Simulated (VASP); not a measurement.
# TiN (Fm-3m) in VASP: single point with PBE

Aim: the single point of TiN with PBE.

Program: VASP 6.6.1. These are calculated values, not measurements. Logs are shortened: lines on timing, memory, paths and dates and some standing lists are left out, and cuts for length are marked.

### Step 1. The cell of the first run

It takes space group Fm-3m (No. 225, cubic). The conventional cell has a = 4.247 Å, b = 4.247 Å, c = 4.247 Å, α = 90.00°, β = 90.00°, γ = 90.00°. Within 2.8 Å of Ti (site symmetry m-3m) lie 6 N at 2.12 Å. Within 2.8 Å of N (site symmetry m-3m) lie 6 Ti at 2.12 Å.

### Step 2. Single point, PBE

Contents of INCAR:

```
PREC = Accurate ; ENCUT = 520
EDIFF = 1E-6 ; ISMEAR = 1
SIGMA = 0.1 ; LREAL = False
LASPH = True ; NELM = 100
ALGO = Normal ; ISIF = 2
LWAVE = False ; LCHARG = True
GGA = PE ; LELF = True
LVHAR = True ; NBANDS = 44
```

Contents of KPOINTS:

```
regular mesh
0
Gamma
  14 14 14
```

Contents of POSCAR:

```
TiN
1.0
    4.2466795671      0.0000000000      0.0000000000
    0.0000000000      4.2466795671      0.0000000000
    0.0000000000      0.0000000000      4.2466795671
Ti N
4 4
Direct
    0.0000000000      0.0000000000      0.0000000000
    0.0000000000      0.5000000000      0.5000000000
    0.5000000000      0.0000000000      0.5000000000
    0.5000000000      0.5000000000      0.0000000000
    0.5000000000      0.0000000000      0.0000000000
    0.5000000000      0.5000000000      0.5000000000
    0.0000000000      0.0000000000      0.5000000000
    0.0000000000      0.5000000000      0.0000000000
```

Potentials or basis: VASP PAW PBE potentials, release 64 (Ti_sv, N).

The run is started by

```bash
$ cat potpaw_PBE.64/Ti_sv/POTCAR potpaw_PBE.64/N/POTCAR > POTCAR
$ mpirun -np 1 vasp_std > vasp.out
```

OUTCAR:

```text
PREC = Accurate
   ENCUT = 520
   EDIFF = 1E-6
   ISMEAR = 1
   LREAL = False
   LASPH = True
   NELM = 100
   ISIF = 2
   GGA = PE

 ion  position               nearest neighbor table
   1  0.000  0.000  0.000-   5 2.12   7 2.12   8 2.12   7 2.12   8 2.12   5 2.12
   2  0.000  0.500  0.500-   6 2.12   7 2.12   8 2.12   8 2.12   7 2.12   6 2.12
   3  0.500  0.000  0.500-   5 2.12   6 2.12   7 2.12   5 2.12   6 2.12   7 2.12
   4  0.500  0.500  0.000-   5 2.12   6 2.12   8 2.12   6 2.12   5 2.12   8 2.12
   5  0.500  0.000  0.000-   1 2.12   3 2.12   4 2.12   3 2.12   4 2.12   1 2.12
   6  0.500  0.500  0.500-   2 2.12   3 2.12   4 2.12   4 2.12   3 2.12   2 2.12
   7  0.000  0.000  0.500-   1 2.12   2 2.12   3 2.12   1 2.12   2 2.12   3 2.12
   8  0.000  0.500  0.000-   1 2.12   2 2.12   4 2.12   2 2.12   1 2.12   4 2.12

  LATTYP: Found a simple cubic cell.
 ALAT       =     4.2466795671

  Lattice vectors:

 A1 = (   4.2466795671,   0.0000000000,   0.0000000000)
 A2 = (   0.0000000000,   4.2466795671,   0.0000000000)
 A3 = (   0.0000000000,   0.0000000000,   4.2466795671)

Analysis of symmetry for initial positions (statically):
=====================================================================
 Subroutine PRICEL returns following result:

  LATTYP: Found a face centered cubic cell.
 ALAT       =     4.2466795671

  Lattice vectors:

 A1 = (   2.1233397836,  -2.1233397836,   0.0000000000)
 A2 = (   2.1233397836,   0.0000000000,   2.1233397836)
 A3 = (   0.0000000000,  -2.1233397836,   2.1233397836)

   4 primitive cells build up your supercell.

 Routine SETGRP: Setting up the symmetry group for a
 simple cubic supercell.

 Subroutine GETGRP returns: Found 48 space group operations
 (whereof 48 operations were pure point group operations)
 out of a pool of 48 trial point group operations.

The static configuration has the point symmetry O_h .

Analysis of symmetry for dynamics (positions and initial velocities):
=====================================================================
 Subroutine PRICEL returns following result:

  LATTYP: Found a face centered cubic cell.
 ALAT       =     4.2466795671

  Lattice vectors:

 A1 = (   2.1233397836,  -2.1233397836,   0.0000000000)
 A2 = (   2.1233397836,   0.0000000000,   2.1233397836)
 A3 = (   0.0000000000,  -2.1233397836,   2.1233397836)

   4 primitive cells build up your supercell.

 Routine SETGRP: Setting up the symmetry group for a
 simple cubic supercell.

 Subroutine GETGRP returns: Found 48 space group operations
 (whereof 48 operations were pure point group operations)
 out of a pool of 48 trial point group operations.

The dynamic configuration has the point symmetry O_h .

 Subroutine INISYM returns: Found 48 space group operations
 (whereof 48 operations are pure point group operations),
 and found     4 'primitive' translations

----------------------------------------------------------------------------------------

                                     Primitive cell

  volume of cell :      19.1465

  direct lattice vectors                    reciprocal lattice vectors
     2.123339784 -2.123339784  0.000000000     0.235478092 -0.235478092 -0.235478092
     2.123339784  0.000000000  2.123339784     0.235478092  0.235478092  0.235478092
     0.000000000 -2.123339784  2.123339784    -0.235478092 -0.235478092  0.235478092

  length of vectors
     3.002855919  3.002855919  3.002855919     0.407860019  0.407860019  0.407860019

  position of ions in fractional coordinates (direct lattice)
     0.000000000  0.000000000  0.000000000
     0.500000000  0.500000000  0.500000000

  ion indices of the primitive-cell ions
   primitive index   ion index
                 1           1
                 2           5

----------------------------------------------------------------------------------------

 KPOINTS: regular mesh

Automatic generation of k-mesh.
 Grid dimensions read from file:
 generate k-points for:   14   14   14

 Generating k-lattice:

  Cartesian coordinates                     Fractional coordinates (reciprocal lattice)
     0.016819864  0.000000000  0.000000000     0.071428571  0.000000000  0.000000000
     0.000000000  0.016819864  0.000000000     0.000000000  0.071428571  0.000000000
     0.000000000  0.000000000  0.016819864     0.000000000  0.000000000  0.071428571

  Length of vectors
     0.016819864  0.016819864  0.016819864

  Shift w.r.t. Gamma in fractional coordinates (k-lattice)
     0.000000000  0.000000000  0.000000000

 Subroutine IBZKPT returns following result:
 ===========================================

 Found    120 irreducible k-points:

 Following reciprocal coordinates:
            Coordinates               Weight
  0.000000  0.000000  0.000000      1.000000
  0.071429  0.000000  0.000000      6.000000
  0.142857  0.000000  0.000000      6.000000
  0.214286  0.000000  0.000000      6.000000
  0.285714  0.000000  0.000000      6.000000
  0.357143  0.000000  0.000000      6.000000
[... 16 lines left out ...]
  0.285714  0.214286  0.000000     24.000000
  0.357143  0.214286  0.000000     24.000000
 [... further k-points ...]
   k-points           NKPTS =    120   k-points in BZ     NKDIM =    120   number of bands    NBANDS=     44
   number of dos      NEDOS =    301   number of ions     NIONS =      8
   total plane-waves  NPLWV =  32768
   dimension x,y,z NGX =    32 NGY =   32 NGZ =   32
   dimension x,y,z NGXF=    64 NGYF=   64 NGZF=   64
   ions per type =               4   4
   NGX,Y,Z   is equivalent  to a cutoff of  12.53, 12.53, 12.53 a.u.
   NGXF,Y,Z  is equivalent  to a cutoff of  25.05, 25.05, 25.05 a.u.
 SYSTEM =  unknown system
   PREC   = accura    normal or accurate (medium, high low for compatibility)
   ISTART =      0    job   : 0-new  1-cont  2-samecut
   ICHARG =      2    charge: 1-file 2-atom 10-const
   ISPIN  =      1    spin polarized calculation?
   LNONCOLLINEAR =      F non collinear calculations
   LSORBIT =      F    spin-orbit coupling
   LASPH  =      T    aspherical Exc in radial PAW
   ENCUT  =  520.0 eV  38.22 Ry    6.18 a.u.   7.90  7.90  7.90*2*pi/ulx,y,z
   NELM   =    100;   NELMIN=  2; NELMDL= -5     # of ELM steps
   EDIFF  = 0.1E-05   stopping-criterion for ELM
   LREAL  =      F    real-space projection
   EDIFFG = 0.1E-04   stopping-criterion for IOM
   NSW    =      0    number of steps for IOM
   IBRION =     -1    ionic relax: 0-MD 1-quasi-New 2-CG
   NFREE  =      0    steps in history (QN), initial steepest desc. (CG)
   ISIF   =      2    stress and relaxation
   ISYM   =      2    0-nonsym 1-usesym 2-fastsym
   POTIM  = 0.5000    time-step for ionic-motion
   TEBEG  =    0.0;   TEEND  =   0.0 temperature during run
   PSTRESS=    0.0 pullay stress
   NELECT =      68.0000    total number of electrons
   NUPDOWN=      -1.0000    fix difference up-down
   EMIN   =  10.00;   EMAX   =-10.00  energy-range for DOS
   EFERMI =   0.00;   METHOD = LEGACY
   ISMEAR =     1;   SIGMA  =   0.10  broadening in eV -4-tet -1-fermi 0-gaus
   EFERMI_NEDOS =   21; number of points for ismear=-14 and -15
   IALGO  =     38    algorithm
   IMIX   =      4    mixing-type and parameters
     AMIX     =   0.40;   BMIX     =  1.00
     AMIX_MAG =   1.60;   BMIX_MAG =  1.00
  volume/ion in A,a.u.               =       9.57        64.60
  Fermi-wavevector in a.u.,A,eV,Ry     =   1.573482  2.973449 33.685903  2.475844
  Thomas-Fermi vector in A             =   2.674759
   LORBIT       =      0    0 simple, 1 ext, 2 COOP (PROOUT), +10 PAW based schemes
   GGA     = PE    functional components
   LHFCALC =     F    Hartree Fock is set to
   AEXX    =    0.0000 exact exchange contribution
   IVDW    =     0    specifies the selected vdW correction
   LEPSILON=     F    determine dielectric tensor
   LRPA    =     F    only Hartree local field effects (RPA)
 non-spin polarized calculation
 Methfessel and Paxton  Order N= 1 SIGMA  =   0.10
  energy-cutoff  :      520.00
  volume of cell :       76.59
 maximum number of plane-waves:      2103
 NGX is ok and might be reduce to    32

 number of electron      67.9999976 magnetization

 Free energy of the ion-electron system (eV)
  ---------------------------------------------------
  ext. energy  EPLUGINS =         0.00000000
  ---------------------------------------------------
  free energy    TOTEN  =       -78.54386861 eV

  energy without entropy =      -78.54409285  energy(sigma->0) =      -78.54394336

 E-fermi :  11.3865     XC(G=0): -13.0008

 val. band max:       11.3847529199   @ k =   0.4286   0.2857   0.1429
 cond. band min:      11.3944374353   @ k =   0.3571   0.2143   0.2143
 fundamental gap:      0.0096845154
 Fermi energy:        11.3865172747

 k-point     1 :       0.0000    0.0000    0.0000
  band No.  band energies     occupation
      1     -46.4806      2.00000
      2     -46.3550      2.00000
      3     -46.3550      2.00000
      4     -46.3550      2.00000
      5     -22.9881      2.00000
      6     -22.9881      2.00000
[... 36 lines left out ...]
     43      13.0246     -0.00000
     44      13.7632      0.00000

 k-point     2 :       0.0714    0.0000    0.0000
  band No.  band energies     occupation
      1     -46.4791      2.00000
      2     -46.3566      2.00000
      3     -46.3550      2.00000
      4     -46.3550      2.00000
      5     -22.9840      2.00000
      6     -22.9840      2.00000
[... 36 lines left out ...]
     43      13.1433     -0.00000
     44      13.7553      0.00000

 k-point     3 :       0.1429    0.0000    0.0000
  band No.  band energies     occupation
      1     -46.4744      2.00000
      2     -46.3612      2.00000
      3     -46.3549      2.00000
      4     -46.3549      2.00000
      5     -22.9722      2.00000
      6     -22.9722      2.00000
[... 36 lines left out ...]
     43      13.4390      0.00000
     44      13.6912      0.00000

 k-point     4 :       0.2143    0.0000    0.0000
  band No.  band energies     occupation
      1     -46.4669      2.00000
      2     -46.3687      2.00000
      3     -46.3549      2.00000
      4     -46.3549      2.00000
      5     -22.9531      2.00000
      6     -22.9531      2.00000
[... 882 lines left out ...]
     43      13.7212      0.00000
     44      13.7818      0.00000

 k-point    23 :       0.2857    0.2143    0.0000
  band No.  band energies     occupation
      1     -46.4458      2.00000
      2     -46.3759      2.00000
      3     -46.3659      2.00000
      4     -46.3572      2.00000
      5     -22.9240      2.00000
      6     -22.9124      2.00000
[... 36 lines left out ...]
     43      13.7018      0.00000
     44      13.7188      0.00000

 k-point    24 :       0.3571    0.2143    0.0000
  band No.  band energies     occupation
      1     -46.4351      2.00000
      2     -46.3865      2.00000
      3     -46.3645      2.00000
      4     -46.3585      2.00000
      5     -22.9137      2.00000
      6     -22.8862      2.00000
[... 36 lines left out ...]
     43      13.6004      0.00000
     44      13.7072      0.00000

 [... further k-points ...]

------------------------ aborting loop because EDIFF is reached ----------------------------------------

  FORCE on cell =-STRESS in cart. coord.  units (eV):
  Direction    XX          YY          ZZ          XY          YZ          ZX
  --------------------------------------------------------------------------------------
  -------------------------------------------------------------------------------------
  Total        0.2799211      0.2799211      0.2799211     -0.0000000      0.0000000     -0.0000000
  in kB        5.8559546      5.8559546      5.8559546     -0.0000000      0.0000000     -0.0000000
  external PRESSURE =       5.8559546 kB  Pullay stress =       0.0000000 kB

 VOLUME and BASIS-vectors are now :
 -----------------------------------------------------------------------------
  energy-cutoff  :      520.00
  volume of cell :       76.59
      direct lattice vectors                 reciprocal lattice vectors
     4.246679567  0.000000000  0.000000000     0.235478092  0.000000000  0.000000000
     0.000000000  4.246679567  0.000000000     0.000000000  0.235478092  0.000000000
     0.000000000  0.000000000  4.246679567     0.000000000  0.000000000  0.235478092

 POSITION                                       TOTAL-FORCE (eV/Angst)
 -----------------------------------------------------------------------------------
      0.00000      0.00000      0.00000        -0.000000      0.000000      0.000000
      0.00000      2.12334      2.12334         0.000000     -0.000000     -0.000000
      2.12334      0.00000      2.12334         0.000000      0.000000      0.000000
      2.12334      2.12334      0.00000         0.000000      0.000000     -0.000000
      2.12334      0.00000      0.00000        -0.000000     -0.000000      0.000000
      2.12334      2.12334      2.12334         0.000000     -0.000000      0.000000
      0.00000      0.00000      2.12334        -0.000000     -0.000000      0.000000
      0.00000      2.12334      0.00000        -0.000000     -0.000000     -0.000000
 -----------------------------------------------------------------------------------
    total drift:                                0.000000     -0.000000     -0.000000

  FREE ENERGIE OF THE ION-ELECTRON SYSTEM (eV)
  ---------------------------------------------------
  free  energy   TOTEN  =       -78.5438686146 eV

  energy  without entropy=      -78.5440928451  energy(sigma->0) =      -78.54394336
```

Run time: 7.6 min. Hardware: 1 thread of Intel Xeon Platinum 8259CL at 2.50GHz (Skylake/Cascade Lake), shared host; peak memory 0.39 GiB.

What came out:

```
Free energy            : -78.5439 eV
Pressure               : 0.6 GPa
Band gap on the k mesh : zero (bands 34 and 35 overlap by 4.05 eV)
```

Levels at points of the mesh, in eV from the Fermi level:
```csv
k point,band 32,band 33,band 34,band 35,band 36,band 37
"(0.00, 0.00, 0.00)",-3.04,-2.02,-2.02,-2.02,-0.60,-0.60
"(0.50, 0.00, 0.00)",-3.23,-1.96,-1.96,0.93,0.93,0.93
"(0.50, 0.50, 0.00)",-5.03,0.93,0.93,0.93,0.93,1.69
"(0.50, 0.50, 0.50)",-5.44,1.68,1.68,1.68,1.68,1.68
```
